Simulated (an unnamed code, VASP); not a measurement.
# SiO2: VASP beside the unnamed code

```
CELL_PARAMETERS angstrom
4.83213 0.00000 0.00000
0.00000 4.83213 0.00000
0.00000 0.00000 6.71308
ATOMIC_POSITIONS crystal
Si 0.18384 0.18384 0.00000
Si 0.31616 0.68384 0.75000
Si 0.68384 0.31616 0.25000
Si 0.81616 0.81616 0.50000
O 0.63666 0.73267 0.69370
O 0.36334 0.26733 0.19370
O 0.73267 0.63666 0.30630
O 0.23267 0.86334 0.94370
O 0.26733 0.36334 0.80630
O 0.13666 0.76733 0.55630
O 0.86334 0.23267 0.05630
O 0.76733 0.13666 0.44370
```

Change from the starting cell: equal strain along all axes, cell held, atoms relaxed: -3.0 %.

Alike in both runs: functional r2SCAN; k mesh 6 × 6 × 4; occupations gaussian, width 0.02 eV; no spin polarisation.

The unnamed code relaxed the structure, and its values are those at the end. VASP's run is a single point on that final structure, the one shown.

|  | VASP | unnamed code |
| --- | --- | --- |
| version | VASP 6.6.1 | unnamed code |
| potentials or method | VASP PAW PBE potentials, release 64 (Si, O) | scalar-relativistic, plane waves, PAW |
| plane-wave cutoff (eV) | 520 | 500 |
| valence electrons in the cell | 64 | 64 |

```tsv
	VASP	unnamed code	unnamed code less VASP
gap on the k mesh at the Fermi level (eV)	6.55	6.54	-0.002
least direct gap on the mesh (eV)	6.55	6.54	-0.002
pressure (GPa)	2.0	1.8	-0.25
rms of the force components (eV/Å)	0.013	0.004	-0.0089
```

VASP's potentials were made for PBE, not for r2SCAN. The unnamed code's warnings: stress scf threshold loose.

Cost of the runs:

- unnamed code: 114 s of wall time on 2 threads of an Arm Neoverse V2, started by `dft run input.yaml --threads 2 --pin off --max-ram 5120MiB --backend cpu --events-out ev --progress --plain --runs-dir out`.

Each time is that of a single run on a host shared with other jobs, which can slow it. The unnamed code's time covers its whole relaxation, of 6 steps. The unnamed code was a development build.
